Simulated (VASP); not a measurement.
Here is a VASP 6.6.1 calculation.

Contents of INCAR:

```
PREC = Accurate
ENCUT = 520
EDIFF = 1E-6
ISMEAR = -1
SIGMA = 0.05
LREAL = False
LASPH = True
NELM = 150
ALGO = Normal
ISIF = 2
LWAVE = False
LCHARG = False
ISPIN = 2
MAGMOM = 1.5
LORBIT = 11
LMAXMIX = 4
GGA = PE
NBANDS = 16
```

KPOINTS

```
regular mesh
0
Gamma
  19 19 19
```

Contents of POSCAR:

```
V
1.0
    0.0000000000      1.8759382356      1.8759382356
    1.8759382356      0.0000000000      1.8759382356
    1.8759382356      1.8759382356      0.0000000000
V
1
Direct
    0.0000000000      0.0000000000      0.0000000000
```

Potentials or basis: VASP PAW PBE potentials, release 64 (V_sv).

The run is started by

```sh
$ cat potpaw_PBE.64/V_sv/POTCAR > POTCAR
$ mpirun -np 1 vasp_std > vasp.out
```

Task: Predict the net moment.

Result: 0.00 μB per cell.

Task: Estimate the pressure.

Result: 10.3 GPa.

The PBE single point behind this took 32 s of wall time on one MPI rank of Intel Xeon 6975P-C (Granite Rapids). The host was shared with other jobs.
